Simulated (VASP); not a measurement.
# BeSe (Cm) in VASP: single point with r2SCAN

Aim: the single point of BeSe with r2SCAN.

All numbers are computed with VASP 6.6.1; they aren't measurements. Logs are shortened: lines on timing, memory, paths and dates and some standing lists are left out, and cuts for length are marked.

### 1 The cell of the first run

Symmetry: Cm, No. 8, monoclinic system. Conventional cell: a = 6.150 Å, b = 3.651 Å, c = 3.651 Å, α = 90.00°, β = 122.91°, γ = 90.00°. Within 2.9 Å of Be (site symmetry m) lie 4 Se at 2.20 to 2.28 Å. Within 2.9 Å of Se (site symmetry m) lie 4 Be at 2.20 to 2.28 Å.

### 2 Single point, r2SCAN (shear of c along a, cell held: +6.0 %, then relaxed in part)

POSCAR

```
BeSe
1.0
    2.5814836976      2.5814836976      0.0000000000
   -2.5814836976      2.5814836976      0.0000000000
    0.2190461554      0.2190461554      5.1629673952
Be Se
2 2
Direct
   -0.0042211773      0.0000000000      0.0004700831
    0.4957788227      0.5000000000      0.5004700831
    0.5042211773      0.0000000000      0.7495299169
    0.0042211773      0.5000000000      0.2495299169
```

INCAR.step1

```
ALGO     = Normal         # electronic algorithm
EDIFF    = 1E-5           # SCF threshold, eV
ENCUT    = 660            # plane-wave cutoff, eV
GGA      = PE             # functional
GGA_COMPAT= False        
ISMEAR   = 0              # smearing method
LASPH    = True           # aspherical terms in the spheres
LCHARG   = False          # write CHGCAR
LREAL    = False          # projectors in reciprocal space
LWAVE    = True           # write WAVECAR
NBANDS   = 16             # bands
NELM     = 120            # most SCF steps
PREC     = Accurate       # precision mode
SIGMA    = 0.02           # smearing width, eV
```

INCAR.step2

```
ALGO     = Normal         # electronic algorithm
EDIFF    = 1E-6           # SCF threshold, eV
ENCUT    = 660            # plane-wave cutoff, eV
GGA_COMPAT= False        
ISIF     = 2              # what is computed and relaxed
ISMEAR   = 0              # smearing method
ISTART   = 1            
LASPH    = True           # aspherical terms in the spheres
LCHARG   = False          # write CHGCAR
LMIXTAU  = True         
LREAL    = False          # projectors in reciprocal space
LWAVE    = False          # write WAVECAR
METAGGA  = R2SCAN         # meta-GGA
NBANDS   = 16             # bands
NELM     = 120            # most SCF steps
PREC     = Accurate       # precision mode
SIGMA    = 0.02           # smearing width, eV
```

KPOINTS

```
k-points
0
Gamma
  6 6 6
```

Potentials or basis: VASP PAW PBE potentials, release 64 (Be, Se).

Run with:

```sh
cat potpaw_PBE.64/Be/POTCAR potpaw_PBE.64/Se/POTCAR > POTCAR
cp INCAR.step1 INCAR
mpirun -np 1 vasp_std > vasp.out
cp INCAR.step2 INCAR
mpirun -np 1 vasp_std > vasp.out
```

OUTCAR:

```text
EDIFF = 1E-6
   ENCUT = 660
   ISIF = 2
   ISMEAR = 0
   ISTART = 1
   LASPH = True
   LREAL = False
   METAGGA = R2SCAN
   NELM = 120
   PREC = Accurate

 ion  position               nearest neighbor table
   1  0.996  0.000  0.000-   3 2.20   4 2.24   4 2.24   3 2.28
   2  0.496  0.500  0.500-   4 2.20   3 2.24   3 2.24   4 2.28
   3  0.504  0.000  0.750-   1 2.20   2 2.24   2 2.24   1 2.28
   4  0.004  0.500  0.250-   2 2.20   1 2.24   1 2.24   2 2.28

  LATTYP: Found a simple monoclinic cell.
 ALAT       =     3.6507692562
 B/A-ratio  =     1.0000000000
 C/A-ratio  =     1.4167568599
 COS(beta)  =    -0.0598922907

  Lattice vectors:

 A1 = (   2.5814836976,   2.5814836976,   0.0000000000)
 A2 = (   2.5814836976,  -2.5814836976,   0.0000000000)
 A3 = (  -0.2190461554,  -0.2190461554,  -5.1629673952)

Analysis of symmetry for initial positions (statically):
=====================================================================
 Subroutine PRICEL returns following result:

  LATTYP: Found a base centered monoclinic cell.
 ALAT       =     6.1496710973
 B/A-ratio  =     0.5936527659
 C/A-ratio  =     0.5936527659
 COS(beta)  =    -0.5432796583

  Lattice vectors:

 A1 = (  -2.4719606199,   0.1095230777,   2.5814836976)
 A2 = (   0.1095230777,  -2.4719606199,   2.5814836976)
 A3 = (   2.5814836976,   2.5814836976,   0.0000000000)

   2 primitive cells build up your supercell.

 Routine SETGRP: Setting up the symmetry group for a
 simple monoclinic supercell.

 Subroutine GETGRP returns: Found  2 space group operations
 (whereof  2 operations were pure point group operations)
 out of a pool of  4 trial point group operations.

The static configuration has the point symmetry C_1h.

Analysis of symmetry for dynamics (positions and initial velocities):
=====================================================================
 Subroutine PRICEL returns following result:

  LATTYP: Found a base centered monoclinic cell.
 ALAT       =     6.1496710973
 B/A-ratio  =     0.5936527659
 C/A-ratio  =     0.5936527659
 COS(beta)  =    -0.5432796583

  Lattice vectors:

 A1 = (  -2.4719606199,   0.1095230777,   2.5814836976)
[... 102 lines left out ...]
 SYSTEM =  unknown system
   PREC   = accura    normal or accurate (medium, high low for compatibility)
   ISTART =      1    job   : 0-new  1-cont  2-samecut
   ICHARG =      0    charge: 1-file 2-atom 10-const
   ISPIN  =      1    spin polarized calculation?
   LNONCOLLINEAR =      F non collinear calculations
   LSORBIT =      F    spin-orbit coupling
   LASPH  =      T    aspherical Exc in radial PAW
   ENCUT  =  660.0 eV  48.51 Ry    6.96 a.u.   7.65  7.65 10.83*2*pi/ulx,y,z
   NELM   =    120;   NELMIN=  2; NELMDL=  0     # of ELM steps
   EDIFF  = 0.1E-05   stopping-criterion for ELM
   LREAL  =      F    real-space projection
   EDIFFG = 0.1E-04   stopping-criterion for IOM
   NSW    =      0    number of steps for IOM
   IBRION =     -1    ionic relax: 0-MD 1-quasi-New 2-CG
   NFREE  =      0    steps in history (QN), initial steepest desc. (CG)
   ISIF   =      2    stress and relaxation
   ISYM   =      2    0-nonsym 1-usesym 2-fastsym
   POTIM  = 0.5000    time-step for ionic-motion
   TEBEG  =    0.0;   TEEND  =   0.0 temperature during run
   PSTRESS=    0.0 pullay stress
   NELECT =      16.0000    total number of electrons
   NUPDOWN=      -1.0000    fix difference up-down
   EMIN   =  10.00;   EMAX   =-10.00  energy-range for DOS
   EFERMI =   0.00;   METHOD = LEGACY
   ISMEAR =     0;   SIGMA  =   0.02  broadening in eV -4-tet -1-fermi 0-gaus
   EFERMI_NEDOS =   21; number of points for ismear=-14 and -15
   IALGO  =     38    algorithm
   IMIX   =      4    mixing-type and parameters
     AMIX     =   0.40;   BMIX     =  1.00
     AMIX_MAG =   1.60;   BMIX_MAG =  1.00
  volume/ion in A,a.u.               =      17.20       116.09
  Fermi-wavevector in a.u.,A,eV,Ry     =   1.006682  1.902352 13.788249  1.013408
  Thomas-Fermi vector in A             =   2.139439
   LORBIT       =      0    0 simple, 1 ext, 2 COOP (PROOUT), +10 PAW based schemes
   METAGGA = R2SCAN    functional components
   LHFCALC =     F    Hartree Fock is set to
   AEXX    =    0.0000 exact exchange contribution
   IVDW    =     0    specifies the selected vdW correction
   LEPSILON=     F    determine dielectric tensor
   LRPA    =     F    only Hartree local field effects (RPA)
 non-spin polarized calculation
 Gauss-broadening in eV      SIGMA  =   0.02
  energy-cutoff  :      660.00
  volume of cell :       68.81
 maximum number of plane-waves:      2674
 NGX is ok and might be reduce to    32
   NGX = 15   NGY = 15   NGZ = 21

 number of electron      16.0000000 magnetization

 Free energy of the ion-electron system (eV)
  ---------------------------------------------------
  ext. energy  EPLUGINS =         0.00000000
  ---------------------------------------------------
  free energy    TOTEN  =       -41.00382132 eV

  energy without entropy =      -41.00382132  energy(sigma->0) =      -41.00382132

 E-fermi :   3.3271     XC(G=0):  -9.8069

 val. band max:        3.2375727262   @ k =   0.0000   0.0000   0.0000
 cond. band min:       6.0685768866   @ k =   0.5000   0.5000  -0.0000
 fundamental gap:      2.8310041604
 Fermi energy:         3.3271110191

 k-point     1 :       0.0000    0.0000    0.0000
  band No.  band energies     occupation
      1     -11.2495      2.00000
      2      -9.3701      2.00000
      3      -2.1778      2.00000
      4       0.3281      2.00000
      5       0.3722      2.00000
      6       2.7880      2.00000
[... 433 lines left out ...]
      3      -1.7909      2.00000
      4      -0.3396      2.00000
      5       0.2500      2.00000
      6       0.5972      2.00000
[... 8 lines left out ...]
     15      11.1099      0.00000
     16      13.6824      0.00000

 [... further k-points ...]
[... 5 lines left out ...]
  --------------------------------------------------------------------------------------
  -------------------------------------------------------------------------------------
  Total        0.1136195      0.1136195      0.2658127     -0.0531644     -1.2777614     -1.2777622
  in kB        2.6454231      2.6454231      6.1889668     -1.2378367    -29.7503588    -29.7503771
  external PRESSURE =       3.8266043 kB  Pullay stress =       0.0000000 kB

 VOLUME and BASIS-vectors are now :
 -----------------------------------------------------------------------------
  energy-cutoff  :      660.00
  volume of cell :       68.81
      direct lattice vectors                 reciprocal lattice vectors
     2.581483698  2.581483698  0.000000000     0.193687065  0.193687065 -0.016434892
    -2.581483698  2.581483698  0.000000000    -0.193687065  0.193687065  0.000000000
     0.219046155  0.219046155  5.162967395     0.000000000  0.000000000  0.193687065

 POSITION                                       TOTAL-FORCE (eV/Angst)
 -----------------------------------------------------------------------------------
      2.57069      2.57069      0.00243        -0.003734     -0.003734     -0.000413
      0.09873      2.68021      2.58391        -0.003734     -0.003734     -0.000413
      1.46582      1.46582      3.86980         0.003734      0.003734      0.000413
     -1.22519      1.35630      1.28831         0.003734      0.003734      0.000413
 -----------------------------------------------------------------------------------
    total drift:                                0.000182      0.000182      0.000038

  FREE ENERGIE OF THE ION-ELECTRON SYSTEM (eV)
  ---------------------------------------------------
  free  energy   TOTEN  =       -41.0038213184 eV

  energy  without entropy=      -41.0038213184  energy(sigma->0) =      -41.00382132
```

OUTCAR.step1:

```text
EDIFF = 1E-5
   ENCUT = 660
   GGA = PE
   ISMEAR = 0
[... 710 lines left out ...]
      2.57069      2.57069      0.00243        -0.015971     -0.015971      0.000540
      0.09873      2.68021      2.58391        -0.015971     -0.015971      0.000540
      1.46582      1.46582      3.86980         0.015971      0.015971     -0.000540
     -1.22519      1.35630      1.28831         0.015971      0.015971     -0.000540
 -----------------------------------------------------------------------------------
    total drift:                               -0.000110     -0.000110      0.000091

  FREE ENERGIE OF THE ION-ELECTRON SYSTEM (eV)
  ---------------------------------------------------
  free  energy   TOTEN  =       -17.6628669150 eV

  energy  without entropy=      -17.6628669150  energy(sigma->0) =      -17.66286691
```

Wall time 3.7 min (1 thread of Intel Xeon Platinum 8488C (Sapphire Rapids), shared host); peak memory 0.3 GiB.

Results:

| Item | Value |
| --- | --- |
| Free energy | -41.0038 eV |
| Pressure | 0.4 GPa |
| Largest force | 0.005 eV/Å |
| Band gap on the k mesh | 2.83 eV |

Forces on the atoms (eV/Å):
```
Be  -0.004 -0.004  0.000
Be  -0.004 -0.004  0.000
Se   0.004  0.004  0.000
Se   0.004  0.004  0.000
```

Stress tensor (GPa, compression positive):
```
 0.26 -0.12 -2.98
-0.12  0.26 -2.98
-2.98 -2.98  0.62
```

Caveat: the cell differs from its parent crystal (shear of c along a, cell held: +6.0 %, then relaxed in part); the PAW data sets were made with another functional, which shifts forces and pressure a little. A k mesh can miss the band edges.
